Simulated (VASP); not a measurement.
# GaP (R3m) in VASP: notebook

The runs below take GaP through single point, with PBE.

Everything below comes from runs of VASP 6.6.1. Logs are shortened: lines on timing, memory, paths and dates and some standing lists are left out, and cuts for length are marked.

**1. The cell of the first run**

It takes space group R3m (No. 160, trigonal). Conventional cell: a = 7.785 Å, b = 7.785 Å, c = 9.535 Å, α = 90.00°, β = 90.00°, γ = 120.00°. Within 3.1 Å of Ga (site symmetry 3m) lie 4 P at 2.33 to 2.38 Å. Ga (site symmetry m) has 4 P at 2.38 to 2.40 Å within 3.1 Å. Within 3.1 Å of P (site symmetry 3m) lie 4 Ga at 2.33 to 2.40 Å. Within 3.1 Å of P (site symmetry m) lie 4 Ga at 2.38 Å.

**2. Single point, PBE (atom 5 (P) moved +0.050 Å towards its neighbour atom 1 (Ga) at 2.384 Å)**

Contents of INCAR:

```
PREC = Accurate ; ENCUT = 500
EDIFF = 1E-6 ; ISMEAR = 0
SIGMA = 0.05 ; LREAL = F
LASPH = T ; NELM = 120
ALGO = Normal ; ISIF = 2
LWAVE = F ; LCHARG = F
GGA = PE ; NBANDS = 46
GGA_COMPAT = F
```

Contents of KPOINTS:

```
Automatic mesh
0
Gamma
  6 6 6
```

Contents of POSCAR:

```
GaP
1.0
    5.5050736220      0.0000000000      0.0000000000
    0.0000000000     -5.5050736220      0.0000000000
    0.0000000000      0.0000000000     -5.5050736220
Ga P
4 4
Direct
    0.0000000000      0.0000000000      0.0000000000
    0.5000000000      0.5000000000      0.0000000000
    0.5000000000      0.0000000000      0.5000000000
    0.0000000000      0.5000000000      0.5000000000
    0.7552438015      0.7552438015      0.7552438015
    0.2500000000      0.2500000000      0.7500000000
    0.2500000000      0.7500000000      0.2500000000
    0.7500000000      0.2500000000      0.2500000000
```

Potentials or basis: VASP PAW PBE potentials, release 64 (Ga_d, P).

Launch:

```
> cat potpaw_PBE.64/Ga_d/POTCAR potpaw_PBE.64/P/POTCAR > POTCAR
> mpirun -np 1 vasp_std > vasp.out
```

OUTCAR:

```text
PREC = Accurate
   ENCUT = 500
   EDIFF = 1E-6
   ISMEAR = 0
   LREAL = F
   LASPH = T
   NELM = 120
   ISIF = 2
   GGA = PE

 ion  position               nearest neighbor table
   1  0.000  0.000  0.000-   5 2.33   6 2.38   7 2.38   8 2.38
   2  0.500  0.500  0.000-   6 2.38   7 2.38   8 2.38   5 2.40
   3  0.500  0.000  0.500-   6 2.38   7 2.38   8 2.38   5 2.40
   4  0.000  0.500  0.500-   6 2.38   7 2.38   8 2.38   5 2.40
   5  0.755  0.755  0.755-   1 2.33   2 2.40   3 2.40   4 2.40
   6  0.250  0.250  0.750-   1 2.38   2 2.38   3 2.38   4 2.38
   7  0.250  0.750  0.250-   1 2.38   2 2.38   3 2.38   4 2.38
   8  0.750  0.250  0.250-   1 2.38   2 2.38   3 2.38   4 2.38

  LATTYP: Found a simple cubic cell.
 ALAT       =     5.5050736220

  Lattice vectors:

 A1 = (   5.5050736220,   0.0000000000,   0.0000000000)
 A2 = (   0.0000000000,  -5.5050736220,   0.0000000000)
 A3 = (   0.0000000000,   0.0000000000,  -5.5050736220)

Analysis of symmetry for initial positions (statically):
=====================================================================
 Subroutine PRICEL returns:
 Original cell was already a primitive cell.

 Routine SETGRP: Setting up the symmetry group for a
 simple cubic supercell.

 Subroutine GETGRP returns: Found  6 space group operations
 (whereof  6 operations were pure point group operations)
 out of a pool of 48 trial point group operations.

The static configuration has the point symmetry C_3v.

Analysis of symmetry for dynamics (positions and initial velocities):
=====================================================================
 Subroutine PRICEL returns:
 Original cell was already a primitive cell.

 Routine SETGRP: Setting up the symmetry group for a
 simple cubic supercell.

 Subroutine GETGRP returns: Found  6 space group operations
 (whereof  6 operations were pure point group operations)
 out of a pool of 48 trial point group operations.

The dynamic configuration has the point symmetry C_3v.

 Subroutine INISYM returns: Found  6 space group operations
 (whereof  6 operations are pure point group operations),
 and found     1 'primitive' translations

----------------------------------------------------------------------------------------

                                     Primitive cell

  volume of cell :     166.8359

  direct lattice vectors                    reciprocal lattice vectors
     5.505073622  0.000000000  0.000000000     0.181650613  0.000000000  0.000000000
     0.000000000 -5.505073622  0.000000000     0.000000000 -0.181650613  0.000000000
     0.000000000  0.000000000 -5.505073622     0.000000000  0.000000000 -0.181650613

  length of vectors
     5.505073622  5.505073622  5.505073622     0.181650613  0.181650613  0.181650613

  position of ions in fractional coordinates (direct lattice)
     0.000000000  0.000000000  0.000000000
     0.500000000  0.500000000  0.000000000
     0.500000000  0.000000000  0.500000000
     0.000000000  0.500000000  0.500000000
     0.755243802  0.755243802  0.755243802
     0.250000000  0.250000000  0.750000000
     0.250000000  0.750000000  0.250000000
     0.750000000  0.250000000  0.250000000

  ion indices of the primitive-cell ions
   primitive index   ion index
                 1           1
                 2           2
                 3           3
                 4           4
                 5           5
                 6           6
                 7           7
                 8           8

----------------------------------------------------------------------------------------

 KPOINTS: Automatic mesh

Automatic generation of k-mesh.
 Grid dimensions read from file:
 generate k-points for:    6    6    6

 Generating k-lattice:

  Cartesian coordinates                     Fractional coordinates (reciprocal lattice)
     0.030275102  0.000000000  0.000000000     0.166666667  0.000000000  0.000000000
     0.000000000 -0.030275102  0.000000000     0.000000000  0.166666667  0.000000000
     0.000000000  0.000000000 -0.030275102     0.000000000  0.000000000  0.166666667

  Length of vectors
     0.030275102  0.030275102  0.030275102

  Shift w.r.t. Gamma in fractional coordinates (k-lattice)
     0.000000000  0.000000000  0.000000000

 Subroutine IBZKPT returns following result:
 ===========================================

 Found     32 irreducible k-points:

 Following reciprocal coordinates:
            Coordinates               Weight
  0.000000  0.000000  0.000000      1.000000
  0.166667  0.000000  0.000000      6.000000
  0.333333  0.000000  0.000000      6.000000
  0.500000  0.000000  0.000000      3.000000
  0.166667  0.166667  0.000000      6.000000
 -0.166667  0.166667  0.000000      6.000000
[... 16 lines left out ...]
 -0.166667  0.333333  0.333333      6.000000
  0.500000  0.333333  0.166667     12.000000
 [... further k-points ...]
   k-points           NKPTS =     32   k-points in BZ     NKDIM =     32   number of bands    NBANDS=     46
   number of dos      NEDOS =    301   number of ions     NIONS =      8
   total plane-waves  NPLWV =  64000
   dimension x,y,z NGX =    40 NGY =   40 NGZ =   40
   dimension x,y,z NGXF=    80 NGYF=   80 NGZF=   80
   ions per type =               4   4
   NGX,Y,Z   is equivalent  to a cutoff of  12.08, 12.08, 12.08 a.u.
   NGXF,Y,Z  is equivalent  to a cutoff of  24.16, 24.16, 24.16 a.u.
 SYSTEM =  unknown system
   PREC   = accura    normal or accurate (medium, high low for compatibility)
   ISTART =      0    job   : 0-new  1-cont  2-samecut
   ICHARG =      2    charge: 1-file 2-atom 10-const
   ISPIN  =      1    spin polarized calculation?
   LNONCOLLINEAR =      F non collinear calculations
   LSORBIT =      F    spin-orbit coupling
   LASPH  =      T    aspherical Exc in radial PAW
   ENCUT  =  500.0 eV  36.75 Ry    6.06 a.u.  10.04 10.04 10.04*2*pi/ulx,y,z
   NELM   =    120;   NELMIN=  2; NELMDL= -5     # of ELM steps
   EDIFF  = 0.1E-05   stopping-criterion for ELM
   LREAL  =      F    real-space projection
   EDIFFG = 0.1E-04   stopping-criterion for IOM
   NSW    =      0    number of steps for IOM
   IBRION =     -1    ionic relax: 0-MD 1-quasi-New 2-CG
   NFREE  =      0    steps in history (QN), initial steepest desc. (CG)
   ISIF   =      2    stress and relaxation
   ISYM   =      2    0-nonsym 1-usesym 2-fastsym
   POTIM  = 0.5000    time-step for ionic-motion
   TEBEG  =    0.0;   TEEND  =   0.0 temperature during run
   PSTRESS=    0.0 pullay stress
   NELECT =      72.0000    total number of electrons
   NUPDOWN=      -1.0000    fix difference up-down
   EMIN   =  10.00;   EMAX   =-10.00  energy-range for DOS
   EFERMI =   0.00;   METHOD = LEGACY
   ISMEAR =     0;   SIGMA  =   0.05  broadening in eV -4-tet -1-fermi 0-gaus
   EFERMI_NEDOS =   21; number of points for ismear=-14 and -15
   IALGO  =     38    algorithm
   IMIX   =      4    mixing-type and parameters
     AMIX     =   0.40;   BMIX     =  1.00
     AMIX_MAG =   1.60;   BMIX_MAG =  1.00
  volume/ion in A,a.u.               =      20.85       140.73
  Fermi-wavevector in a.u.,A,eV,Ry     =   1.237150  2.337875 20.824279  1.530541
  Thomas-Fermi vector in A             =   2.371730
   LORBIT       =      0    0 simple, 1 ext, 2 COOP (PROOUT), +10 PAW based schemes
   GGA     = PE    functional components
   LHFCALC =     F    Hartree Fock is set to
   AEXX    =    0.0000 exact exchange contribution
   IVDW    =     0    specifies the selected vdW correction
   LEPSILON=     F    determine dielectric tensor
   LRPA    =     F    only Hartree local field effects (RPA)
 non-spin polarized calculation
 Gauss-broadening in eV      SIGMA  =   0.05
  energy-cutoff  :      500.00
  volume of cell :      166.84
 maximum number of plane-waves:      4260
   NGX = 21   NGY = 21   NGZ = 21

 number of electron      72.0000026 magnetization

 Free energy of the ion-electron system (eV)
  ---------------------------------------------------
  ext. energy  EPLUGINS =         0.00000000
  ---------------------------------------------------
  free energy    TOTEN  =       -36.49668223 eV

  energy without entropy =      -36.49668223  energy(sigma->0) =      -36.49668223

 E-fermi :   4.6072     XC(G=0):  -9.6980

 val. band max:        4.3711172960   @ k =   0.0000   0.0000   0.0000
 cond. band min:       5.9147404745   @ k =   0.5000   0.5000   0.5000
 fundamental gap:      1.5436231785
 Fermi energy:         4.6072223106

 k-point     1 :       0.0000    0.0000    0.0000
  band No.  band energies     occupation
      1     -10.2621      2.00000
      2     -10.2592      2.00000
      3     -10.2592      2.00000
      4     -10.1549      2.00000
      5     -10.1524      2.00000
      6     -10.1524      2.00000
[... 38 lines left out ...]
     45       8.2346      0.00000
     46       8.2739      0.00000

 k-point     2 :       0.1667    0.0000    0.0000
  band No.  band energies     occupation
      1     -10.2580      2.00000
      2     -10.2552      2.00000
      3     -10.2538      2.00000
      4     -10.1626      2.00000
      5     -10.1504      2.00000
      6     -10.1488      2.00000
[... 38 lines left out ...]
     45       8.6766      0.00000
     46       8.6980      0.00000

 k-point     3 :       0.3333    0.0000    0.0000
  band No.  band energies     occupation
      1     -10.2491      2.00000
      2     -10.2464      2.00000
      3     -10.2382      2.00000
      4     -10.1849      2.00000
      5     -10.1413      2.00000
      6     -10.1392      2.00000
[... 1018 lines left out ...]
     45       9.8001      0.00000
     46      10.0899      0.00000

 k-point    24 :       0.5000    0.3333    0.1667
  band No.  band energies     occupation
      1     -10.2333      2.00000
      2     -10.2307      2.00000
      3     -10.2202      2.00000
      4     -10.2102      2.00000
      5     -10.1375      2.00000
      6     -10.1329      2.00000
[... 38 lines left out ...]
     45       9.9085      0.00000
     46       9.9568      0.00000

 [... further k-points ...]

------------------------ aborting loop because EDIFF is reached ----------------------------------------

  FORCE on cell =-STRESS in cart. coord.  units (eV):
  Direction    XX          YY          ZZ          XY          YZ          ZX
  --------------------------------------------------------------------------------------
  -------------------------------------------------------------------------------------
  Total        0.0348615      0.0348615      0.0348615     -0.2092094      0.2092094     -0.2092094
  in kB        0.3347863      0.3347863      0.3347863     -2.0091038      2.0091038     -2.0091038
  external PRESSURE =       0.3347863 kB  Pullay stress =       0.0000000 kB

 VOLUME and BASIS-vectors are now :
 -----------------------------------------------------------------------------
  energy-cutoff  :      500.00
  volume of cell :      166.84
      direct lattice vectors                 reciprocal lattice vectors
     5.505073622  0.000000000  0.000000000     0.181650613  0.000000000  0.000000000
     0.000000000 -5.505073622  0.000000000     0.000000000 -0.181650613  0.000000000
     0.000000000  0.000000000 -5.505073622     0.000000000  0.000000000 -0.181650613

 POSITION                                       TOTAL-FORCE (eV/Angst)
 -----------------------------------------------------------------------------------
      0.00000      0.00000      0.00000         0.188932     -0.188932     -0.188932
      2.75254     -2.75254      0.00000         0.067352     -0.067352      0.031892
      2.75254      0.00000     -2.75254         0.067352      0.031892     -0.067352
      0.00000     -2.75254     -2.75254        -0.031892     -0.067352     -0.067352
      4.15767     -4.15767     -4.15767        -0.346912      0.346912      0.346912
      1.37627     -1.37627     -4.12881         0.032085     -0.032085      0.009003
      1.37627     -4.12881     -1.37627         0.032085      0.009003     -0.032085
      4.12881     -1.37627     -1.37627        -0.009003     -0.032085     -0.032085
 -----------------------------------------------------------------------------------
    total drift:                               -0.000025      0.000025      0.000025

  FREE ENERGIE OF THE ION-ELECTRON SYSTEM (eV)
  ---------------------------------------------------
  free  energy   TOTEN  =       -36.4966822291 eV

  energy  without entropy=      -36.4966822291  energy(sigma->0) =      -36.49668223
```

It took 2.1 min on 1 thread of AMD EPYC 9R45 (Zen 5), shared host; peak memory 0.3 GiB.

What came out:

* Free energy: -36.4967 eV
* Pressure: 0.0 GPa
* Largest force: 0.601 eV/Å
* Band gap on the k mesh: 1.54 eV

Forces on the atoms (eV/Å):
```
Ga   0.189 -0.189 -0.189
Ga   0.067 -0.067  0.032
Ga   0.067  0.032 -0.067
Ga  -0.032 -0.067 -0.067
P   -0.347  0.347  0.347
P    0.032 -0.032  0.009
P    0.032  0.009 -0.032
P   -0.009 -0.032 -0.032
```

Caveat: the cell differs from its parent crystal (atom 5 (P) moved +0.050 Å towards its neighbour atom 1 (Ga) at 2.384 Å).

**3. Single point, PBE (atom 5 (P) moved +0.200 Å towards its neighbour atom 1 (Ga) at 2.384 Å)**

Contents of INCAR:

```
SYSTEM = GaP
ALGO = Normal
EDIFF = 1E-6
ENCUT = 500
GGA = PE
GGA_COMPAT = .FALSE.
ISIF = 2
ISMEAR = 0
LASPH = .TRUE.
LCHARG = .FALSE.
LREAL = .FALSE.
LWAVE = .FALSE.
NBANDS = 46
NELM = 120
PREC = Accurate
SIGMA = 0.05
```

Contents of KPOINTS:

```
k-points
0
G
  6 6 6
  0 0 0
```

Edit POSCAR of step 2 so:

```diff
@@ -12,3 +12,3 @@
     0.0000000000      0.5000000000      0.5000000000
-    0.7552438015      0.7552438015      0.7552438015
+    0.7709752061      0.7709752061      0.7709752061
     0.2500000000      0.2500000000      0.7500000000
```

Potentials or basis: VASP PAW PBE potentials, release 64 (Ga_d, P).

Launch:

```
> cat potpaw_PBE.64/Ga_d/POTCAR potpaw_PBE.64/P/POTCAR > POTCAR
> mpirun -np 1 vasp_std > vasp.out
```

Run time: 1.9 min. Hardware: 1 thread of AMD EPYC 9R45 (Zen 5), shared host; peak memory 0.3 GiB.

It converged, with:

- Free energy: -36.2413 eV
- Pressure: 0.4 GPa
- Largest force: 2.959 eV/Å
- Band gap on the k mesh: 1.44 eV

Forces in eV/Å, atoms in the order of the input:
```
Ga   1.057 -1.057 -1.057
Ga   0.262 -0.262  0.094
Ga   0.262  0.094 -0.262
Ga  -0.094 -0.262 -0.262
P   -1.708  1.708  1.708
P    0.127 -0.127  0.032
P    0.127  0.032 -0.127
P   -0.032 -0.127 -0.127
```

Stress tensor (GPa, compression positive):
```
 0.43 -1.07 -1.07
-1.07  0.43  1.07
-1.07  1.07  0.43
```

Levels at points of the mesh, in eV from the valence-band top:
```
           k point  band 34  band 35  band 36  band 37  band 38  band 39
(0.00, 0.00, 0.00)    -0.23     0.00     0.00     1.50     1.56     1.56
(0.50, 0.00, 0.00)    -1.73    -1.63    -1.52     2.06     2.16     3.51
(0.50, 0.50, 0.00)    -1.29    -1.23    -1.01     2.78     3.04     3.07
(0.50, 0.50, 0.50)    -1.13    -0.92    -0.92     1.44     1.44     1.50
```

Caveat: the cell differs from its parent crystal (atom 5 (P) moved +0.200 Å towards its neighbour atom 1 (Ga) at 2.384 Å); forces of over 1 eV/Å act on the atoms, so gaps and moduli don't describe the material at rest.

**4. Single point, PBE (atom 5 (P) moved -0.150 Å towards its neighbour atom 1 (Ga) at 2.384 Å)**

Contents of INCAR:

```
ALGO = Normal
EDIFF = 1E-6
ENCUT = 500
GGA = PE
GGA_COMPAT = False
ISIF = 2
ISMEAR = 0
LASPH = True
LCHARG = False
LREAL = False
LWAVE = False
NBANDS = 46
NELM = 120
PREC = Accurate
SIGMA = 0.05
```

Contents of KPOINTS:

```
k-points
0
Gamma
  6 6 6
```

Edit POSCAR of step 3 so:

```diff
@@ -12,3 +12,3 @@
     0.0000000000      0.5000000000      0.5000000000
-    0.7709752061      0.7709752061      0.7709752061
+    0.7342685954      0.7342685954      0.7342685954
     0.2500000000      0.2500000000      0.7500000000
```

Launch:

```
> cat potpaw_PBE.64/Ga_d/POTCAR potpaw_PBE.64/P/POTCAR > POTCAR
> mpirun -np 1 vasp_std > vasp.out
```

Wall time 2 min (1 thread of AMD EPYC 9R45 (Zen 5), shared host); peak memory 0.3 GiB.

It converged, with:

```yaml
Free_energy: -36.4009 eV
Pressure: 0.1 GPa
Largest_force: 1.374 eV/Å
Band_gap_on_the_k_mesh: 1.36 eV
```

Forces on the atoms (eV/Å):
```
Ga  -0.365  0.365  0.365
Ga  -0.194  0.194 -0.129
Ga  -0.194 -0.129  0.194
Ga   0.129  0.194  0.194
P    0.793 -0.793 -0.793
P   -0.100  0.100 -0.030
P   -0.100 -0.030  0.100
P    0.030  0.100  0.100
```

Stress tensor (GPa, compression positive):
```
 0.13  0.43  0.43
 0.43  0.13 -0.43
 0.43 -0.43  0.13
```

Levels at points of the mesh, in eV from the valence-band top:
```
           k point  band 34  band 35  band 36  band 37  band 38  band 39
(0.00, 0.00, 0.00)    -0.19    -0.19     0.00     1.45     1.51     1.57
(0.50, 0.00, 0.00)    -1.77    -1.70    -1.60     2.06     2.08     3.49
(0.50, 0.50, 0.00)    -1.28    -1.23    -1.15     2.89     2.94     2.98
(0.50, 0.50, 0.50)    -1.18    -1.18    -0.93     1.36     1.45     1.51
```

Caveat: the cell differs from its parent crystal (atom 5 (P) moved -0.150 Å towards its neighbour atom 1 (Ga) at 2.384 Å); forces of over 1 eV/Å act on the atoms, so gaps and moduli don't describe the material at rest. A k mesh can miss the band edges.

**5. Overview**

```tsv
cell	gap on the mesh (eV)	pressure (GPa)	largest force (eV/Å)
as given, atomic positions A	1.54	0.0	0.60
as given, atomic positions B	1.44	0.4	2.96
as given, atomic positions C	1.36	0.1	1.37
```

Alike in all rows: task single point; level PBE; potentials or basis VASP PAW PBE potentials, release 64 (Ga_d, P); no spin polarisation; k mesh 6 × 6 × 6; cutoff (eV) 500; smearing gaussian 0.05 eV.

Caveats: forces of over 1 eV/Å act on the atoms, so gaps and moduli don't describe the material at rest (at least some runs).

Total energies depend on the potentials used, so only differences within one code and one set of settings carry meaning.
